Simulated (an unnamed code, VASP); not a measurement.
One calculation of BeSn2, two programs

Contents of INCAR:

```
SYSTEM = BeSn2
ALGO = Normal ; EDIFF = 1E-6
EDIFFG = -0.04 ; ENCUT = 600
GGA = PE ; IBRION = 2
ISIF = 3 ; ISMEAR = 0
LASPH = .True. ; LCHARG = .False.
LREAL = .False. ; LWAVE = .False.
NELM = 60 ; NSW = 90
PREC = Accurate ; SIGMA = 0.1
```

KPOINTS

```
k-points
0
Gamma
  6 6 4
  0 0 0
```

POSCAR

```
BeSn2
1.0
    3.0811372900      0.0000000000      0.0000000000
   -1.5405686500      2.6683431700      0.0000000000
    0.0000000000      0.0000000000      5.7174563800
Be Sn
1 2
Direct
    0.0000000000      0.0000000000      0.5000000000
    0.3333333300      0.6666666700      0.8028379700
    0.6666666700      0.3333333300      0.1971620300
```

Input for the unnamed code:

```yaml
crystal:
  lattice:
    - [3.08113729, 0.0, 0.0]
    - [-1.54056865, 2.66834317, 0.0]
    - [0.0, 0.0, 5.71745638]
  atoms:
    - { symbol: Be, position: [0.0, 0.0, 0.5] }
    - { symbol: Sn, position: [0.33333333, 0.66666667, 0.80283797] }
    - { symbol: Sn, position: [0.66666667, 0.33333333, 0.19716203] }
basis:
  ecutwfc: 420
kpoints:
  mp_grid: { grid: [6, 6, 4] }
hamiltonian:
  xc: pbe
scf:
  occupations: { method: gaussian, width: 0.1 }
  lower_state_search: "off"
output:
  forces: true
  stress: true
  eigenvalues: true
relax:
  adjacent_minimum: "off"
  f_tol: 0.04
  max_steps: 70
  cell: { stress_tol: 0.4 }
```

Alike in both runs: task relaxation of cell and atoms; functional PBE; k mesh 6 × 6 × 4; occupations gaussian, width 0.1 eV; no spin polarisation.

|  | VASP | unnamed code |
| --- | --- | --- |
| version | VASP 6.6.1 | unnamed code |
| potentials or method | VASP PAW PBE potentials, release 64 (Be, Sn_d), cutoff 600 eV | scalar-relativistic, plane waves, PAW |
| valence electrons in the cell | 30 | 30 |

```csv
,VASP,unnamed code,unnamed code less VASP
"gap on the k mesh at the Fermi level, each at its own relaxed structure (eV)",none,none,-
relaxed volume (Å³/atom),21.56,21.53,-0.031
relaxed cell length with the largest relative difference (Å),3.576,3.573,-0.0025
```

A gap of «none» marks a metal or a gap that the smearing closes.

The k mesh is coarse, so the values compare programs but aren't converged. Noted on VASP's run: the volume moved by over 15 %.

Cost of the runs:

|  | unnamed code | VASP |
| --- | --- | --- |
| wall time | 36 s | not given |
| run on | 1 thread | 1 core |
| processor | Intel Xeon at 2.5 GHz (Skylake/Cascade Lake) | Intel Xeon 6975P-C (Granite Rapids) |
| launch command | `dft run input.yaml --threads 1 --pin off --max-ram 2560MiB --backend cpu --events-out ev --progress --plain --runs-dir out` | `mpirun -np 1 vasp_std > vasp.out` |

Each run was timed once on a shared host, so it is rough. The unnamed code's time covers its whole relaxation, of 9 steps. The unnamed code was a development build.
